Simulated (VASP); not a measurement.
Crystal: Li3ZrO.

```
Li Zr O
1.0
     3.64287    0.00000    0.00000
     0.00000    3.64287    0.00000
     0.00000    0.00000    3.64287
Li Zr O
3 1 1
Direct
  0.50000 0.00000 0.00000
  0.00000 0.50000 0.00000
  0.00000 0.00000 0.50000
  0.00000 0.00000 0.00000
  0.50000 0.50000 0.50000
```

The cell was generated, and may not be a known phase.

| Property | Result |
| --- | --- |
| Program | VASP 6.6.1 |
| Task | relaxation of cell and atoms |
| Functional | PBE |
| Potentials or basis | VASP PAW PBE potentials, release 64 (Li_sv, Zr_sv, O) |
| Cutoff | 750 eV |
| k mesh | 5 × 5 × 5 |
| Occupations | gaussian, width 0.2 eV |
| Spin | no spin polarisation |

At the start: pressure 55.9 GPa; volume 9.67 Å³/atom.

Where does the relaxation end?

Over 5 steps the energy falls by 1372.6 meV/atom and the volume is 25.08 Å³/atom (+159.4 %); space group Pm-3m (No. 221, to 0.1 Å) before and after.

Step by step:
```
step  energy change (eV)  largest force (eV/Å)  pressure (GPa)  volume (Å³)
   1              0.0000                0.0000           55.91        48.34
   2             -4.6810                0.0000           14.46        76.00
   3             -6.3488                0.0000            7.04       100.02
   4             -6.1662                0.0000           -5.35       162.24
   5             -6.8632                0.0000            0.01       125.42
```

Final structure:
```xyz
5
Lattice="5.0056 0.0000 0.0000 0.0000 5.0056 0.0000 0.0000 0.0000 5.0056" Properties=species:S:1:pos:R:3 pbc="T T T"
Li    2.5028    0.0000    0.0000
Li    0.0000    2.5028    0.0000
Li    0.0000    0.0000    2.5028
Zr    0.0000    0.0000    0.0000
O     2.5028    2.5028    2.5028
```

Caveat: the volume moved by over 15 % at a fixed basis, so the end points are rough; the highest band is partly filled, so the run has too few bands.

Cost: the PBE cell relaxation behind this (5 atoms in its input) took 1.9 min (wall time) on one MPI rank of Intel Xeon (Emerald Rapids). The command was `mpirun -np 1 vasp_std > vasp.out`. The host was shared with other jobs, which can slow a run.
